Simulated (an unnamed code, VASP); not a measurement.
**Two plane-wave programs on Ti2AlB2**

File POSCAR:

```
Ti2AlB2
1.0
    5.8353360000      0.0000000000      0.0000000000
    0.0000000000      5.8353360000      0.0000000000
    0.0000000000      0.0000000000      3.1551180000
Ti Al B
4 2 4
Direct
    0.1800000000      0.6800000000      0.5000000000
    0.3200000000      0.1800000000      0.5000000000
    0.8200000000      0.3200000000      0.5000000000
    0.6800000000      0.8200000000      0.5000000000
    0.0000000000      0.0000000000      0.0000000000
    0.5000000000      0.5000000000      0.0000000000
    0.3890000000      0.8890000000      0.0000000000
    0.1110000000      0.3890000000      0.0000000000
    0.6110000000      0.1110000000      0.0000000000
    0.8890000000      0.6110000000      0.0000000000
```

Contents of INCAR.step1:

```
SYSTEM = Ti2AlB2
  ALGO = Normal
  EDIFF = 1E-5
  ENCUT = 550
  GGA = PE
  GGA_COMPAT = .False.
  ISMEAR = 0
  LASPH = .True.
  LCHARG = .False.
  LREAL = .False.
  LWAVE = .True.
  NBANDS = 44
  NELM = 120
  PREC = Accurate
  SIGMA = 0.2017
```

File INCAR.step2:

```
SYSTEM = Ti2AlB2
  ALGO = Normal
  EDIFF = 1E-6
  ENCUT = 550
  GGA_COMPAT = .False.
  ISIF = 2
  ISMEAR = 0
  ISTART = 1
  LASPH = .True.
  LCHARG = .False.
  LMIXTAU = .True.
  LREAL = .False.
  LWAVE = .False.
  METAGGA = R2SCAN
  NBANDS = 44
  NELM = 120
  PREC = Accurate
  SIGMA = 0.2017
```

File KPOINTS:

```
k-points
0
Gamma
  3 3 6
  0 0 0
```

Input for the unnamed code:

```yaml
crystal:
  lattice:
    - [5.835336, 0.0, 0.0]
    - [0.0, 5.835336, 0.0]
    - [0.0, 0.0, 3.155118]
  atoms:
    - { symbol: Ti, position: [0.18, 0.68, 0.5] }
    - { symbol: Ti, position: [0.32, 0.18, 0.5] }
    - { symbol: Ti, position: [0.82, 0.32, 0.5] }
    - { symbol: Ti, position: [0.68, 0.82, 0.5] }
    - { symbol: Al, position: [0.0, 0.0, 0.0] }
    - { symbol: Al, position: [0.5, 0.5, 0.0] }
    - { symbol: B, position: [0.389, 0.889, 0.0] }
    - { symbol: B, position: [0.111, 0.389, 0.0] }
    - { symbol: B, position: [0.611, 0.111, 0.0] }
    - { symbol: B, position: [0.889, 0.611, 0.0] }
  symmetry: { tolerance: 0.0003 }
kpoints:
  mp_grid: { grid: [3, 3, 6], shift: [0, 0, 0] }
magnetization:
  spin_polarized: false
scf:
  occupations: { method: gaussian, width: 0.2017 }
hamiltonian:
  pseudopotentials: { kind: paw }
  xc: r2scan
basis:
  ecutwfc: 500
output:
  forces: true
  stress: true
  eigenvalues: true
```

Alike in both runs: task single point; functional r2SCAN; k mesh 3 × 3 × 6; occupations gaussian, width 0.2017 eV; no spin polarisation.

|  | VASP | unnamed code |
| --- | --- | --- |
| version | VASP 6.6.1 | unnamed code |
| potentials or method | VASP PAW PBE potentials, release 64 (Ti_sv, Al, B), cutoff 550 eV | PAW plane waves |
| valence electrons in the cell | 66 | 66 |

The unnamed code gave:

| Quantity | Value |
| --- | --- |
| gap on the k mesh at the Fermi level (eV) | none |
| pressure (GPa) | 7.0 |
| traceless stress, the component that is largest in VASP (GPa) | 14.25 |
| rms of the force components (eV/Å) | 0.372 |

Problem. Which values does VASP return?

Solution. gap on the k mesh at the Fermi level (eV): none; pressure (GPa): 7.5; traceless stress, the component that is largest in VASP (GPa): 14.42; rms of the force components (eV/Å): 0.364.

VASP's potentials were made for PBE, not for r2SCAN. Atom by atom the forces differ by 0.008 eV/Å (rms over components). A gap of «none» marks a metal or a gap that the smearing closes.

Cost of the runs:

- unnamed code: 9.7 s of wall time on 1 thread of an Arm Neoverse V2, started by `dft run input.yaml --threads 1 --pin off --max-ram 2560MiB --backend cpu --events-out ev --progress --plain --runs-dir out`.

Each run was timed once on a shared host, so it is rough. A run may also have computed things that aren't shown. The unnamed code was a development build.
